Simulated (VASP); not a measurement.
Set up this calculation in VASP 6.6.1, as the native input.

- Task: single point
- Functional: r2SCAN
- Potentials or basis: VASP PAW PBE potentials, release 64 (H)
- Cutoff: 440 eV
- k mesh: 1 × 1 × 1
- Occupations: gaussian, width 0.01 eV
- Spin: no spin polarisation
- Dipole correction: no
- Further INCAR settings: ALGO = Normal; EDIFF = 1e-06; NBANDS = 8

System: H2, in a box.

```
H
1.0
    12.00000    0.00000    0.00000
     0.00000   12.20000    0.00000
     0.00000    0.00000   12.40000
H
2
Direct
  0.50000 0.50000 0.47011
  0.50000 0.50000 0.52989
```

The input as run:

POSCAR

```
H
1.0
   12.0000000000      0.0000000000      0.0000000000
    0.0000000000     12.2000000000      0.0000000000
    0.0000000000      0.0000000000     12.4000000000
H
2
Direct
    0.5000000000      0.5000000000      0.4701101581
    0.5000000000      0.5000000000      0.5298898419
```

INCAR.step1

```
SYSTEM = H
ALGO = Normal
EDIFF = 1E-5
ENCUT = 440
GGA = PE
GGA_COMPAT = .FALSE.
ISMEAR = 0
LASPH = .TRUE.
LCHARG = .FALSE.
LREAL = .FALSE.
LWAVE = .TRUE.
NBANDS = 8
NELM = 120
NELMDL = -8
PREC = Accurate
SIGMA = 0.01
```

INCAR.step2

```
SYSTEM = H
ALGO = Normal
EDIFF = 1E-6
ENCUT = 440
GGA_COMPAT = .FALSE.
ISIF = 2
ISMEAR = 0
ISTART = 1
LASPH = .TRUE.
LCHARG = .FALSE.
LMIXTAU = .TRUE.
LREAL = .FALSE.
LWAVE = .FALSE.
METAGGA = R2SCAN
NBANDS = 8
NELM = 120
PREC = Accurate
SIGMA = 0.01
```

KPOINTS

```
k-points
0
G
  1 1 1
  0 0 0
```

Potentials or basis: VASP PAW PBE potentials, release 64 (H).

Command:

```sh
$ cat potpaw_PBE.64/H/POTCAR > POTCAR
$ cp INCAR.step1 INCAR
$ mpirun -np 1 vasp_gam > vasp.out
$ cp INCAR.step2 INCAR
$ mpirun -np 1 vasp_gam > vasp.out
```

Results of the run:

* Largest force: 0.019 eV/Å
* Gap between the frontier levels: 10.85 eV

Caveat: the PAW data sets were made with another functional, which shifts forces and pressure a little.

Wall time 5.9 min on 1 thread of Intel Xeon 8481C (shared host), peak memory 1.2 GiB.
